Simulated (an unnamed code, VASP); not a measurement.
**Two plane-wave programs on Na5ZrO2**

```
Na Zr O
1.0
     3.95000    0.00000    0.00000
     0.00000    3.95000    0.00000
     0.00000    0.00000    8.40000
Na Zr O
5 1 2
Direct
  0.50000 0.50000 0.00000
  0.00000 0.00000 0.66000
  0.00000 0.00000 0.34000
  0.50000 0.50000 0.66000
  0.50000 0.50000 0.34000
  0.00000 0.00000 0.00000
  0.00000 0.50000 0.15000
  0.50000 0.00000 0.85000
```

Alike in both runs: task relaxation of cell and atoms; functional PBE; k mesh 4 × 4 × 2; occupations gaussian, width 0.2 eV; no spin polarisation.

|  | VASP | unnamed code |
| --- | --- | --- |
| version | VASP 6.6.1 | unnamed code |
| potentials or method | VASP PAW PBE potentials, release 64 (Na_pv, Zr_sv, O), cutoff 600 eV | scalar-relativistic, plane waves, PAW |
| valence electrons in the cell | 59 | 69 |

```tsv
	VASP	unnamed code	unnamed code less VASP
gap on the k mesh at the Fermi level, each at its own relaxed structure (eV)	none	none	-
relaxed volume (Å³/atom)	24.22	24.36	+0.142
relaxed cell length with the largest relative difference (Å)	4.312	4.326	+0.0140
```

A gap of «none» marks a metal or a gap that the smearing closes. VASP's potentials hold 59 valence electrons a cell and the unnamed code's 69, so a difference there can come from the potentials and not from the codes.

The k mesh is coarse, so the values compare programs but aren't converged. Noted on VASP's run: the volume moved by over 15 %.

How long it took:

|  | VASP | unnamed code |
| --- | --- | --- |
| wall time | not given | 64 s |
| run on | 1 core | 1 thread |
| processor | Intel Xeon 6975P-C | Intel Xeon Platinum 8375C (Ice Lake) |
| launch command | `mpirun -np 1 vasp_std > vasp.out` | `dft run input.yaml --threads 1 --pin off --max-ram 2560MiB --backend cpu --events-out ev --progress --plain --runs-dir out` |

Each run was timed once on a host shared with other jobs, which can slow it. The unnamed code's time covers its whole relaxation, of 12 steps. The unnamed code was a development build.
